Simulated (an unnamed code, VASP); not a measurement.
**Two plane-wave programs on Co4Ge**

```xyz
5
Lattice="1.3125 0.7578 9.8626 -1.3125 0.7578 9.8626 0.0000 -1.5155 9.8626" Properties=species:S:1:pos:R:3 pbc="T T T"
Co    0.0000    0.0000   11.8695
Co    0.0000    0.0000   23.6609
Co    0.0000    0.0000    5.9271
Co    0.0000    0.0000   17.7184
Ge    0.0000    0.0000    0.0000
```

Alike in both runs: task single point; functional PBE; k mesh 6 × 6 × 6; occupations gaussian, width 0.1 eV; collinear spin.

|  | VASP | unnamed code |
| --- | --- | --- |
| version | VASP 6.6.1 | unnamed code |
| potentials or method | VASP PAW PBE potentials, release 64 (Co_sv, Ge_d) | scalar-relativistic, plane waves, PAW |
| plane-wave cutoff (eV) | 690 | 420 |
| valence electrons in the cell | 82 | 82 |

The unnamed code gave:

```
gap on the k mesh at the Fermi level (eV)                     : none
pressure (GPa)                                                : -3.0
rms of the force components (eV/Å)                            : 0.387
net moment per atom (μB)                                      : 0.46
size of the moment on the site where the two differ most (μB) : 1.69
```

Q: Estimate VASP's values.

A: gap on the k mesh at the Fermi level (eV): none; pressure (GPa): -3.8; rms of the force components (eV/Å): 0.379; net moment per atom (μB): 0.46; size of the moment on the site where the two differ most (μB): 1.67.

Site moments also hang on the region over which each program counts them. Atom by atom the forces differ by 0.008 eV/Å (rms over components). A gap of «none» marks a metal or a gap that the smearing closes. The unnamed code's warnings: seeded moment not kept.

The k mesh is coarse, so the values compare programs but aren't converged.

Run times:

- unnamed code: 4.5 s of wall time on 4 threads of an Intel Xeon Platinum 8488C (Sapphire Rapids), started by `dft run input.yaml --threads 4 --pin off --max-ram 8192MiB --backend cpu --events-out ev --progress --plain --runs-dir out`.

Each time is that of a single run on a shared host, so it is rough. A time includes anything else that the run computed. The unnamed code was a development build. These times show the scale of the cost.
